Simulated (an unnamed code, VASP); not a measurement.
**Two plane-wave programs on ZrSc3F2**

```xyz
6
Lattice="5.3201 0.0000 0.0000 -2.6601 4.6074 0.0000 0.0000 0.0000 8.2220" Properties=species:S:1:pos:R:3 pbc="T T T"
Zr    0.0000    0.0000    0.0000
Sc    0.0000    3.0716    0.0000
Sc    2.6601    1.5358    0.0000
Sc    0.0000    0.0000    4.1110
F     0.0000    0.0000    6.0479
F     0.0000    0.0000    2.1741
```

Alike in both runs: functional PBE; k mesh 6 × 6 × 2; occupations gaussian, width 0.1 eV; no spin polarisation.

The unnamed code relaxed the structure, and its values are those at the end. VASP's run is a single point on that final structure, the one shown.

```csv
,VASP,unnamed code
version,VASP 6.6.1,unnamed code
potentials or method,"VASP PAW PBE potentials, release 64 (Zr_sv, Sc_sv, F)","scalar-relativistic, plane waves, PAW"
plane-wave cutoff (eV),520,420
valence electrons in the cell,59,59
```

```csv
,VASP,unnamed code,unnamed code less VASP
gap on the k mesh at the Fermi level (eV),none,none,-
pressure (GPa),0.3,0.3,-0.08
rms of the force components (eV/Å),0.046,0.003,-0.0431
```

A gap of «none» marks a metal or a gap that the smearing closes. With one functional, cell and mesh, what is left measures potentials, basis and numerics.

The k mesh is coarse, so the values compare programs but aren't converged.

How long it took:

|  | unnamed code | VASP |
| --- | --- | --- |
| wall time | 76 s | not given |
| run on | 1 thread | 1 core |
| processor | Arm Neoverse V2 | virtual AMD Turin |
| launch command | `dft run input.yaml --threads 1 --pin off --max-ram 2560MiB --backend cpu --events-out ev --progress --plain --runs-dir out` | `mpirun -np 1 vasp_std > vasp.out` |

Each time is that of a single run on a shared host, so it is rough. The unnamed code's time covers its whole relaxation, of 15 steps. The unnamed code was a development build.
